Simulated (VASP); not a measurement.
Wanted: the native input for a VASP 6.6.1 run.

- Task: electric field gradients
- Functional: PBE
- Potentials or basis: VASP PAW PBE potentials, release 64 (W_sv, S)
- Cutoff: 520 eV
- k mesh: 13 × 13 × 13
- Occupations: fermi-dirac, width 0.08 eV
- Spin: no spin polarisation
- Dipole correction: no
- Further INCAR settings: ALGO = Normal; EDIFF = 1e-08; NBANDS = 20

The structure of WS2 lies in POSCAR:

```
WS2
1.0
    1.5894576452      0.9176737993      6.2041479445
   -1.5894576452      0.9176737993      6.2041479445
    0.0000000000     -1.8353475986      6.2041479445
W S
1 2
Direct
    0.0000000000      0.0000000000      0.0000000000
    0.7503000000      0.7503000000      0.7503000000
    0.5810000000      0.5810000000      0.5810000000
```

The input as run:

INCAR

```
SYSTEM = WS2
ALGO = Normal ; EDIFF = 1E-8
ENCUT = 520 ; GGA = PE
ISIF = 2 ; ISMEAR = -1
LASPH = .TRUE. ; LCHARG = .FALSE.
LEFG = .TRUE. ; LREAL = .FALSE.
LWAVE = .FALSE. ; NBANDS = 20
NELM = 60 ; PREC = Accurate
SIGMA = 0.08
```

KPOINTS

```
k-points
0
G
  13 13 13
  0 0 0
```

Potentials or basis: VASP PAW PBE potentials, release 64 (W_sv, S).

The run is started by

```bash
$ cat potpaw_PBE.64/W_sv/POTCAR potpaw_PBE.64/S/POTCAR > POTCAR
$ mpirun -np 1 vasp_std > vasp.out
```

Results of the run:

| Item | Value |
| --- | --- |
| Pressure | 1.2 GPa |
| Largest force | 0.583 eV/Å |
| Band gap on the k mesh | 1.09 eV (least direct gap 2.06 eV) |
| Largest electric field gradient by atom | W -149.4; S -47.1, -39.5 V/Å² |

Caveat: without QUAD_EFG the Cq values of the log hold for a quadrupole moment of 1 mb, not for the nuclei; spin-orbit coupling is left out, which moves the levels of the heavy elements.

It took 7.6 min on 1 thread of AMD EPYC 9R45 96-Core Processor (Zen 5), on a shared host, peak memory 0.45 GiB.
